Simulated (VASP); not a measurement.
C: single point with r2SCAN

Crystal: C.

```xyz
2
Lattice="0.0000 1.7801 1.7801 1.7801 0.0000 1.7801 1.7801 1.7801 0.0000" Properties=species:S:1:pos:R:3 pbc="T T T"
C     0.0000    0.0000    0.0000
C     0.8901    0.8901    0.8901
```

```json
{"Program": "VASP 6.6.1", "Task": "single point", "Functional": "r2SCAN", "Potentials or basis": "VASP PAW PBE potentials, release 64 (C)", "Cutoff": "660 eV", "k mesh": "10 × 10 × 10", "Occupations": "gaussian, width 0.01 eV", "Spin": "no spin polarisation", "Dipole correction": "no", "Further INCAR settings": "ALGO = Normal; EDIFF = 1e-06; NBANDS = 11"}
```

The pressure is 0.1 GPa and the band gap on the k mesh is 4.38 eV (least direct gap 5.85 eV).

Levels at points of the mesh, in eV from the valence-band top:
```tsv
k point	band 1	band 2	band 3	band 4	band 5	band 6	band 7	band 8
(0.00, 0.00, 0.00)	-22.77	0.00	0.00	0.00	5.85	5.85	5.85	13.95
(0.50, 0.00, 0.00)	-16.79	-14.11	-2.99	-2.99	8.90	8.90	9.20	16.75
(0.50, 0.50, 0.00)	-13.63	-13.63	-6.69	-6.69	5.01	5.01	17.96	17.96
```

Run time: 28 s on 1 thread of Intel Xeon 8481C (shared host), peak memory 0.13 GiB.

Caveat: the PAW data sets were made with another functional, which shifts forces and pressure a little. A k mesh can miss the band edges.
